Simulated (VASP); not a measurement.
# Sb (P6_3/mmc) in VASP: further runs

Runs on Sb. Level: PBEsol. Tasks: relaxation of cell and atoms.

Program: VASP 6.6.1. These are calculated values, not measurements. Logs are shortened: lines on timing, memory, paths and dates and some standing lists are left out, and cuts for length are marked.

### Step 1. The cell of the first run

The structure is hexagonal, space group P6_3/mmc (No. 194). Conventional cell: a = 4.993 Å, b = 4.993 Å, c = 6.347 Å, α = 90.00°, β = 90.00°, γ = 120.00°. Within 3.8 Å of Sb (site symmetry -6m2) lie 5 Sb at 2.88 to 3.17 Å. Within 3.8 Å of Sb (site symmetry -6m2) lie 3 Sb at 2.88 Å.

This isn't the form of Sb at room conditions, which is rhombohedral.

### Step 2. Relaxation of cell and atoms, PBEsol

File INCAR:

```
SYSTEM = Sb
ALGO = Normal
EDIFF = 1E-7
EDIFFG = -0.04
ENCUT = 500
GGA = PS
GGA_COMPAT = .FALSE.
IBRION = 2
ISIF = 3
ISMEAR = 0
LASPH = .TRUE.
LCHARG = .FALSE.
LREAL = .FALSE.
LWAVE = .FALSE.
NELM = 120
NELMIN = 4
NSW = 90
PREC = Accurate
SIGMA = 0.1
```

File KPOINTS:

```
k-points
0
G
  6 6 4
  0 0 0
```

File POSCAR:

```
Sb
1.0
    4.9929089794      0.0000000000      0.0000000000
   -2.4964544897      4.3239860149      0.0000000000
    0.0000000000      0.0000000000      6.3466107769
Sb
4
Direct
    0.0000000000      0.0000000000      0.2500000000
    0.0000000000      0.0000000000      0.7500000000
    0.3333333333      0.6666666667      0.7500000000
    0.6666666667      0.3333333333      0.2500000000
```

Potentials or basis: VASP PAW PBE potentials, release 64 (Sb).

Run with:

```sh
$ cat potpaw_PBE.64/Sb/POTCAR > POTCAR
$ mpirun -np 1 vasp_std > vasp.out
```

OUTCAR:

```text
SYSTEM = Sb
   EDIFF = 1E-7
   EDIFFG = -0.04
   ENCUT = 500
   GGA = PS
   IBRION = 2
   ISIF = 3
   ISMEAR = 0
   LASPH = .TRUE.
   LREAL = .FALSE.
   NELM = 120
   NELMIN = 4
   NSW = 90
   PREC = Accurate

 ion  position               nearest neighbor table
   1  0.000  0.000  0.250-   4 2.88   4 2.88   4 2.88   2 3.17   2 3.17
   2  0.000  0.000  0.750-   3 2.88   3 2.88   3 2.88   1 3.17   1 3.17
   3  0.333  0.667  0.750-   2 2.88   2 2.88   2 2.88
   4  0.667  0.333  0.250-   1 2.88   1 2.88   1 2.88

  LATTYP: Found a hexagonal cell.
 ALAT       =     4.9929089794
 C/A-ratio  =     1.2711248699

  Lattice vectors:

 A1 = (   4.9929089794,   0.0000000000,   0.0000000000)
 A2 = (  -2.4964544897,   4.3239860149,   0.0000000000)
 A3 = (   0.0000000000,   0.0000000000,   6.3466107769)

Analysis of symmetry for initial positions (statically):
=====================================================================
 Subroutine PRICEL returns:
 Original cell was already a primitive cell.

 Routine SETGRP: Setting up the symmetry group for a
 hexagonal supercell.

 Subroutine GETGRP returns: Found 24 space group operations
 (whereof 12 operations were pure point group operations)
 out of a pool of 24 trial point group operations.

The static configuration has the point symmetry D_3d.
 The point group associated with its full space group is D_6h.

Analysis of symmetry for dynamics (positions and initial velocities):
=====================================================================
 Subroutine PRICEL returns:
 Original cell was already a primitive cell.

 Routine SETGRP: Setting up the symmetry group for a
 hexagonal supercell.

 Subroutine GETGRP returns: Found 24 space group operations
 (whereof 12 operations were pure point group operations)
 out of a pool of 24 trial point group operations.

The dynamic configuration has the point symmetry D_3d.
 The point group associated with its full space group is D_6h.

 Subroutine INISYM returns: Found 24 space group operations
 (whereof 12 operations are pure point group operations),
 and found     1 'primitive' translations

----------------------------------------------------------------------------------------

                                     Primitive cell

  volume of cell :     137.0187

  direct lattice vectors                    reciprocal lattice vectors
     4.992908979  0.000000000  0.000000000     0.200284044  0.115634047  0.000000000
    -2.496454490  4.323986015  0.000000000     0.000000000  0.231268093  0.000000000
     0.000000000  0.000000000  6.346610777     0.000000000  0.000000000  0.157564413

  length of vectors
     4.992908979  4.992908979  6.346610777     0.231268093  0.231268093  0.157564413

  position of ions in fractional coordinates (direct lattice)
     0.000000000  0.000000000  0.250000000
     0.000000000  0.000000000  0.750000000
     0.333333333  0.666666667  0.750000000
     0.666666667  0.333333333  0.250000000

  ion indices of the primitive-cell ions
   primitive index   ion index
                 1           1
                 2           2
                 3           3
                 4           4

----------------------------------------------------------------------------------------

 KPOINTS: k-points

Automatic generation of k-mesh.
 Grid dimensions read from file:
 generate k-points for:    6    6    4

 Generating k-lattice:

  Cartesian coordinates                     Fractional coordinates (reciprocal lattice)
     0.033380674  0.019272341  0.000000000     0.166666667  0.000000000  0.000000000
     0.000000000  0.038544682  0.000000000     0.000000000  0.166666667  0.000000000
     0.000000000  0.000000000  0.039391103     0.000000000  0.000000000  0.250000000

  Length of vectors
     0.038544682  0.038544682  0.039391103

  Shift w.r.t. Gamma in fractional coordinates (k-lattice)
     0.000000000  0.000000000  0.000000000

 Subroutine IBZKPT returns following result:
 ===========================================

 Found     21 irreducible k-points:

 Following reciprocal coordinates:
            Coordinates               Weight
  0.000000  0.000000  0.000000      1.000000
  0.166667 -0.000000  0.000000      6.000000
  0.333333 -0.000000  0.000000      6.000000
  0.500000 -0.000000  0.000000      3.000000
  0.166667  0.166667  0.000000      6.000000
  0.333333  0.166667  0.000000     12.000000
[... 13 lines left out ...]
  0.333333  0.166667  0.500000     12.000000
  0.333333  0.333333  0.500000      2.000000
   k-points           NKPTS =     21   k-points in BZ     NKDIM =     21   number of bands    NBANDS=     14
   number of dos      NEDOS =    301   number of ions     NIONS =      4
   total plane-waves  NPLWV =  62208
   dimension x,y,z NGX =    36 NGY =   36 NGZ =   48
   dimension x,y,z NGXF=    72 NGYF=   72 NGZF=   96
   ions per type =               4
   NGX,Y,Z   is equivalent  to a cutoff of  11.99, 11.99, 12.57 a.u.
   NGXF,Y,Z  is equivalent  to a cutoff of  23.97, 23.97, 25.15 a.u.
 SYSTEM =  Sb
   PREC   = accura    normal or accurate (medium, high low for compatibility)
   ISTART =      0    job   : 0-new  1-cont  2-samecut
   ICHARG =      2    charge: 1-file 2-atom 10-const
   ISPIN  =      1    spin polarized calculation?
   LNONCOLLINEAR =      F non collinear calculations
   LSORBIT =      F    spin-orbit coupling
   LASPH  =      T    aspherical Exc in radial PAW
   ENCUT  =  500.0 eV  36.75 Ry    6.06 a.u.   9.10  9.10 11.57*2*pi/ulx,y,z
   NELM   =    120;   NELMIN=  4; NELMDL= -5     # of ELM steps
   EDIFF  = 0.1E-06   stopping-criterion for ELM
   LREAL  =      F    real-space projection
   EDIFFG = -.4E-01   stopping-criterion for IOM
   NSW    =     90    number of steps for IOM
   IBRION =      2    ionic relax: 0-MD 1-quasi-New 2-CG
   NFREE  =      1    steps in history (QN), initial steepest desc. (CG)
   ISIF   =      3    stress and relaxation
   ISYM   =      2    0-nonsym 1-usesym 2-fastsym
   POTIM  = 0.5000    time-step for ionic-motion
   TEBEG  =    0.0;   TEEND  =   0.0 temperature during run
   PSTRESS=    0.0 pullay stress
   NELECT =      20.0000    total number of electrons
   NUPDOWN=      -1.0000    fix difference up-down
   EMIN   =  10.00;   EMAX   =-10.00  energy-range for DOS
   EFERMI =   0.00;   METHOD = LEGACY
   ISMEAR =     0;   SIGMA  =   0.10  broadening in eV -4-tet -1-fermi 0-gaus
   EFERMI_NEDOS =   21; number of points for ismear=-14 and -15
   IALGO  =     38    algorithm
   IMIX   =      4    mixing-type and parameters
     AMIX     =   0.40;   BMIX     =  1.00
     AMIX_MAG =   1.60;   BMIX_MAG =  1.00
  volume/ion in A,a.u.               =      34.25       231.16
  Fermi-wavevector in a.u.,A,eV,Ry     =   0.861969  1.628885 10.108996  0.742990
  Thomas-Fermi vector in A             =   1.979701
   LORBIT       =      0    0 simple, 1 ext, 2 COOP (PROOUT), +10 PAW based schemes
   GGA     = PS    functional components
   LHFCALC =     F    Hartree Fock is set to
   AEXX    =    0.0000 exact exchange contribution
   IVDW    =     0    specifies the selected vdW correction
   LEPSILON=     F    determine dielectric tensor
   LRPA    =     F    only Hartree local field effects (RPA)
 conjugate gradient relaxation of ions
 non-spin polarized calculation
 Gauss-broadening in eV      SIGMA  =   0.10
  energy-cutoff  :      500.00
  volume of cell :      137.02
 maximum number of plane-waves:      3502
   NGX = 19   NGY = 19   NGZ = 23

--------------------------------------- Ionic step        1  -------------------------------------------

 number of electron      20.0000001 magnetization

 Free energy of the ion-electron system (eV)
  ---------------------------------------------------
  ext. energy  EPLUGINS =         0.00000000
  ---------------------------------------------------
  free energy    TOTEN  =       -16.56676647 eV

  energy without entropy =      -16.56030461  energy(sigma->0) =      -16.56353554

------------------------ aborting loop because EDIFF is reached ----------------------------------------

  FORCE on cell =-STRESS in cart. coord.  units (eV):
  Direction    XX          YY          ZZ          XY          YZ          ZX
  --------------------------------------------------------------------------------------
  -------------------------------------------------------------------------------------
  Total        0.9061852      0.9061852     -1.9045633      0.0000000      0.0000000      0.0000000
  in kB       10.5961413     10.5961413    -22.2703067      0.0000000      0.0000000      0.0000000
  external PRESSURE =      -0.3593414 kB  Pullay stress =       0.0000000 kB
[... 175 lines left out ...]
  energy  without entropy=      -16.6220905273  energy(sigma->0) =      -16.62579647

--------------------------------------- Ionic step        6  -------------------------------------------

 number of electron      19.9999999 magnetization

 Free energy of the ion-electron system (eV)
  ---------------------------------------------------
  ext. energy  EPLUGINS =         0.00000000
  ---------------------------------------------------
  free energy    TOTEN  =       -16.62998474 eV

  energy without entropy =      -16.62302174  energy(sigma->0) =      -16.62650324

 E-fermi :   5.6160     XC(G=0):  -9.1843

 val. band max:        5.6031779199   @ k =   0.3333   0.3333   0.5000
 cond. band min:       5.7198619252   @ k =   0.3333   0.1667   0.0000
 fundamental gap:      0.1166840054
 Fermi energy:         5.6159931963

 k-point     1 :       0.0000    0.0000    0.0000
  band No.  band energies     occupation
      1      -6.4629      2.00000
      2      -4.3597      2.00000
      3      -0.7838      2.00000
      4       0.6371      2.00000
      5       0.7762      2.00000
      6       2.3553      2.00000
      7       2.3553      2.00000
      8       3.3750      2.00000
      9       3.3750      2.00000
     10       5.8528      0.00081
     11       6.7302      0.00000
     12       6.7302      0.00000
     13       6.9026      0.00000
     14       7.6543      0.00000
[... 369 lines left out ...]
  FREE ENERGIE OF THE ION-ELECTRON SYSTEM (eV)
  ---------------------------------------------------
  free  energy   TOTEN  =       -16.6299847393 eV

  energy  without entropy=      -16.6230217434  energy(sigma->0) =      -16.62650324

 reached required accuracy - stopping structural energy minimisation
```

Wall time 3.2 min (1 thread of AMD EPYC 7R13, shared host); peak memory 0.25 GiB.

Results:

- Free energy: -16.6300 eV
- Relaxed volume: 33.42 Å³/atom
- Relaxed cell: a = 5.044 Å, b = 5.044 Å, c = 6.066 Å, α = 90.00°, β = 90.00°, γ = 120.00°
- Space group after relaxing (to 0.1 Å): P6_3/mmc (No. 194)
- Energy gained by relaxing: 15.8 meV/atom
- Ionic steps: 6
- Pressure after relaxing: 0.0 GPa
- Band gap on the k mesh: zero (bands 10 and 11 overlap by 0.54 eV)

Stress tensor (GPa, compression positive):
```
 0.05  0.00  0.00
 0.00  0.05  0.00
 0.00  0.00 -0.04
```

The path:
```tsv
step	energy change (eV)	largest force (eV/Å)	pressure (GPa)	volume (Å³)
1	0.0000	0.0000	-0.04	137.02
2	-0.0469	0.0000	-0.68	136.81
3	-0.0548	0.0000	-0.89	136.66
4	-0.0606	0.0000	0.34	132.48
5	-0.0627	0.0000	-0.10	133.87
6	-0.0632	0.0000	0.02	133.67
```

Final structure:
```yaml
crystal:
  lattice:
    - [5.04424, 0.00000, 0.00000]
    - [-2.52212, 4.36844, 0.00000]
    - [0.00000, 0.00000, 6.06604]
  atoms:
    - { symbol: Sb, position: [0.00000, 0.00000, 0.25000] }
    - { symbol: Sb, position: [0.00000, 0.00000, 0.75000] }
    - { symbol: Sb, position: [0.33333, 0.66667, 0.75000] }
    - { symbol: Sb, position: [0.66667, 0.33333, 0.25000] }
```

Caveat: the PAW data sets were made with another functional, which shifts forces and pressure a little; spin-orbit coupling is left out, which moves the levels of the heavy elements.

### Step 3. Relaxation of cell and atoms, PBEsol

This run uses another cell than the first one, of 32.00 Å³/atom.

File INCAR:

```
PREC = Accurate ; ENCUT = 500
EDIFF = 1E-7 ; ISMEAR = 0
SIGMA = 0.1 ; LREAL = F
LASPH = T ; NELM = 120
ALGO = Normal ; ISIF = 3
LWAVE = F ; LCHARG = F
GGA = PS ; IBRION = 2
NSW = 90 ; EDIFFG = -0.04
GGA_COMPAT = F ; NELMIN = 4
```

File KPOINTS:

```
regular mesh
0
Gamma
  6 6 2
```

File POSCAR:

```
Sb
1.0
    3.5783976496      0.0000000000      0.0000000000
   -1.7891988248      3.0989832694      0.0000000000
    0.0000000000      0.0000000000     11.5410386985
Sb
4
Direct
    0.0000000000      0.0000000000      0.0000000000
    0.0000000000      0.0000000000      0.5000000000
    0.3333333333      0.6666666667      0.7500000000
    0.6666666667      0.3333333333      0.2500000000
```

Potentials or basis: VASP PAW PBE potentials, release 64 (Sb).

Run with:

```sh
$ cat potpaw_PBE.64/Sb/POTCAR > POTCAR
$ mpirun -np 1 vasp_std > vasp.out
```

It took 98 s on 1 thread of Intel Xeon (Emerald Rapids), shared host; peak memory 0.25 GiB.

It converged, with:

| Property | Result |
| --- | --- |
| Free energy | -17.5274 eV |
| Relaxed volume | 26.07 Å³/atom |
| Relaxed cell | a = 3.291 Å, b = 3.291 Å, c = 11.115 Å, α = 90.00°, β = 90.00°, γ = 120.00° |
| Space group after relaxing (to 0.1 Å) | P6_3/mmc (No. 194) |
| Energy gained by relaxing | 208.9 meV/atom |
| Ionic steps | 5 |
| Pressure after relaxing | 0.2 GPa |
| Band gap on the k mesh | zero (bands 10 and 11 overlap by 7.55 eV) |

The path:
| step | energy change (eV) | largest force (eV/Å) | pressure (GPa) | volume (Å³) |
| --- | --- | --- | --- | --- |
| 1 | 0.0000 | 0.0000 | -8.87 | 127.98 |
| 2 | -0.7210 | 0.0000 | 5.44 | 97.87 |
| 3 | -0.8187 | 0.0000 | 0.28 | 104.25 |
| 4 | -0.8345 | 0.0000 | 0.23 | 104.27 |
| 5 | -0.8354 | 0.0000 | 0.22 | 104.27 |

Final structure:
```cif
data_structure
_symmetry_space_group_name_H-M 'P 1'
_symmetry_Int_Tables_number 1
_cell_length_a 3.2912
_cell_length_b 3.2912
_cell_length_c 11.1154
_cell_angle_alpha 90.000
_cell_angle_beta 90.000
_cell_angle_gamma 120.000
_cell_volume 104.27
loop_
_atom_site_label
_atom_site_type_symbol
_atom_site_fract_x
_atom_site_fract_y
_atom_site_fract_z
_atom_site_occupancy
Sb1 Sb 0.00000 0.00000 0.00000 1
Sb2 Sb 0.00000 0.00000 0.50000 1
Sb3 Sb 0.33333 0.66667 0.75000 1
Sb4 Sb 0.66667 0.33333 0.25000 1
```

Levels at points of the mesh, in eV from the Fermi level:
```csv
k point,band 8,band 9,band 10,band 11,band 12,band 13
"(0.00, 0.00, 0.00)",4.34,4.34,5.05,5.05,5.06,5.06
"(0.50, 0.00, 0.00)",-3.51,-1.66,-0.83,0.85,1.88,2.01
"(0.00, 0.00, 0.50)",2.70,4.54,4.54,4.54,4.54,5.65
"(0.50, 0.00, 0.50)",-4.43,-0.30,-0.30,1.16,1.16,1.23
```

Caveat: the volume moved by over 15 % at a fixed basis, so the end points are rough; the PAW data sets were made with another functional, which shifts forces and pressure a little; spin-orbit coupling is left out, which moves the levels of the heavy elements.

The gap in the log of VASP goes by the Fermi energy; the results here count the filled bands.